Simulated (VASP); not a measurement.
A run of VASP 6.6.1 is set up as follows.

Contents of INCAR:

```
PREC = Accurate ; ENCUT = 520
EDIFF = 1E-6 ; ISMEAR = 0
SIGMA = 0.1 ; LREAL = False
LASPH = True ; NELM = 100
ALGO = Fast ; ISIF = 2
LWAVE = False ; LCHARG = False
GGA = PS ; NBANDS = 36
```

File KPOINTS:

```
Automatic mesh
0
Gamma
  10 10 4
```

POSCAR

```
Ti3Al5
1.0
    3.7218459123      0.0000000000      0.0000000000
    0.0000000000      3.7218459123      0.0000000000
    0.0000000000      0.0000000000      7.9484373669
Ti Al
3 5
Direct
    0.0000000000      0.0000000000      0.5000000000
    0.5000000000      0.5000000000      0.0000000000
    0.5000000000      0.5000000000      0.5000000000
    0.0000000000      0.5000000000      0.2503330649
    0.0000000000      0.5000000000      0.7496669351
    0.5000000000      0.0000000000      0.2503330649
    0.5000000000      0.0000000000      0.7496669351
    0.0000000000      0.0000000000      0.0000000000
```

Potentials or basis: VASP PAW PBE potentials, release 64 (Ti_sv, Al).

Launch:

```bash
$ cat potpaw_PBE.64/Ti_sv/POTCAR potpaw_PBE.64/Al/POTCAR > POTCAR
$ mpirun -np 1 vasp_std > vasp.out
```

Estimate the pressure.

19.0 GPa.

What does it give for the band gap on the k mesh?

Zero (an odd number of electrons rules out a gap without spin polarisation).

Forces on the atoms (eV/Å):
```
Ti   0.000  0.000  0.000
Ti   0.000  0.000  0.000
Ti   0.000  0.000  0.000
Al   0.000  0.000  0.002
Al   0.000  0.000 -0.002
Al   0.000  0.000  0.002
Al   0.000  0.000 -0.002
Al   0.000  0.000  0.000
```

Caveat: the cell stands under pressure; the PAW data sets were made with another functional, which shifts forces and pressure a little.

Run time: a run of the PBEsol single point behind this (8 atoms in its input) took 6.7 min on one MPI rank of AMD EPYC 9R45 (Zen 5). The host was shared with other jobs, which can slow a run.
